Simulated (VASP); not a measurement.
A run of VASP 6.6.1:

File INCAR:

```
SYSTEM = GaN
PREC = Accurate
ENCUT = 600
EDIFF = 1E-6
ISMEAR = -1
SIGMA = 0.05
LREAL = .FALSE.
LASPH = .TRUE.
NELM = 120
ALGO = Normal
ISIF = 2
LWAVE = .FALSE.
LCHARG = .FALSE.
GGA = CA
NBANDS = 16
GGA_COMPAT = .FALSE.
```

File KPOINTS:

```
Automatic mesh
0
G
  17 17 17
  0 0 0
```

Contents of POSCAR:

```
GaN
1.0
    0.0000000000      1.9196650653      1.9196650653
    1.9196650653      0.0000000000      1.9196650653
    1.9196650653      1.9196650653      0.0000000000
Ga N
1 1
Direct
    0.0000000000      0.0000000000      0.0000000000
    0.2500000000      0.2500000000      0.2500000000
```

Potentials or basis: VASP PAW LDA potentials, release 64 (Ga_d, N).

Launch:

```sh
$ cat potpaw_LDA.64/Ga_d/POTCAR potpaw_LDA.64/N/POTCAR > POTCAR
$ mpirun -np 1 vasp_std > vasp.out
```

Hardware: 1 thread of Intel Xeon 8481C, on a shared host.

Q: Estimate the wall time of this run.

A: It took 28 s on 1 thread of Intel Xeon 8481C, on a shared host, peak memory 0.17 GiB. Counts: scf iterations 13, k points 165.
